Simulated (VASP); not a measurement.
Write the native input for VASP 6.6.1 that does the following.

```yaml
Task: single point
Functional: PBE-based screened hybrid with 25 % exact exchange
Potentials_or_basis: VASP PAW PBE potentials, release 64 (Ge_d)
Cutoff: 520 eV
k_mesh: 4 × 4 × 2
Occupations: fermi-dirac, width 0.05 eV
Spin: no spin polarisation
Dipole_correction: no
Grid_for_exact_exchange_PRECFOCK: Normal
Share_of_exact_exchange: 0.25
Further_INCAR_settings: ALGO = Normal; EDIFF = 1e-06; NBANDS = 36
Screening_parameter: 0.3 1/Å
```

The system is Ge.

```
Ge
1.0
     3.99759    0.00000    0.00000
    -1.99879    3.46201    0.00000
     0.00000    0.00000    6.59938
Ge
4
Cartesian
  0.0000 2.3080 6.1843
  1.9988 1.1540 2.8846
  0.0000 2.3080 3.7148
  1.9988 1.1540 0.4151
```

This isn't the form of Ge at room conditions, which is diamond.

The input as run:

POSCAR

```
Ge
1.0
    3.9975858431      0.0000000000      0.0000000000
   -1.9987929216      3.4620108940      0.0000000000
    0.0000000000      0.0000000000      6.5993779500
Ge
4
Direct
    0.3333333333      0.6666666667      0.9370987500
    0.6666666667      0.3333333333      0.4370987500
    0.3333333333      0.6666666667      0.5629012500
    0.6666666667      0.3333333333      0.0629012500
```

INCAR.step1

```
ALGO = Normal ; EDIFF = 1E-5
ENCUT = 520 ; GGA = PE
ISIF = 2 ; ISMEAR = -1
LASPH = True ; LCHARG = False
LREAL = False ; LWAVE = True
NBANDS = 36 ; NELM = 60
PREC = Accurate ; SIGMA = 0.05
```

INCAR.step2

```
AEXX = 0.25 ; ALGO = Normal
EDIFF = 1E-6 ; ENCUT = 520
GGA = PE ; HFSCREEN = 0.3
ISIF = 2 ; ISMEAR = -1
ISTART = 1 ; LASPH = True
LCHARG = False ; LHFCALC = True
LREAL = False ; LWAVE = False
NBANDS = 36 ; NELM = 60
PREC = Accurate ; PRECFOCK = Normal
SIGMA = 0.05
```

KPOINTS

```
k-points
0
Gamma
  4 4 2
```

Potentials or basis: VASP PAW PBE potentials, release 64 (Ge_d).

The run is started by

```sh
$ cat potpaw_PBE.64/Ge_d/POTCAR > POTCAR
$ cp INCAR.step1 INCAR
$ mpirun -np 1 vasp_std > vasp.out
$ cp INCAR.step2 INCAR
$ mpirun -np 1 vasp_std > vasp.out
```

It gave:

```json
{
 "Pressure": "0.7 GPa",
 "Largest force": "0.019 eV/Å",
 "Band gap on the k mesh": "0.29 eV"
}
```

Caveat: the k points lie up to 0.48 Å⁻¹ apart; the PAW data sets were made with another functional, which shifts forces and pressure a little.

It took 47 min on 1 thread of AMD EPYC 7R13 Processor (Zen 3), on a shared host, peak memory 0.31 GiB.
